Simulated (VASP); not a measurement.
Input of a VASP 6.6.1 run:

File INCAR:

```
PREC = Accurate
ENCUT = 600
EDIFF = 1E-7
ISMEAR = 0
SIGMA = 0.1
LREAL = False
LASPH = True
NELM = 60
ALGO = Normal
ISIF = 4
LWAVE = False
LCHARG = False
GGA = CA
IBRION = 2
NSW = 50
EDIFFG = -0.01
```

Contents of KPOINTS:

```
regular mesh
0
Gamma
  15 15 12
```

Contents of POSCAR:

```
YbB2
1.0
    3.2269294683      0.0000000000      0.0000000000
   -1.6134647341      2.7946028957      0.0000000000
    0.0000000000      0.0000000000      3.8336632906
Yb B
1 2
Direct
    0.0000000000      0.0000000000      0.0000000000
    0.3333333333      0.6666666667      0.5000000000
    0.6666666667      0.3333333333      0.5000000000
```

Potentials or basis: VASP PAW PBE potentials, release 64 (Yb, B).

Run with:

```sh
$ cat potpaw_PBE.64/Yb/POTCAR potpaw_PBE.64/B/POTCAR > POTCAR
$ mpirun -np 1 vasp_std > vasp.out
```

(1) What does it give for the band gap on the k mesh?

Results:

(1) zero (bands 15 and 16 overlap by 1.32 eV).

Caveat: spin-orbit coupling is left out, which moves the levels of the heavy elements.

The LDA cell relaxation behind this (3 atoms in its input) needed 5.9 min of wall time on one MPI rank of AMD EPYC 9R45 (Zen 5). The host was shared with other jobs.
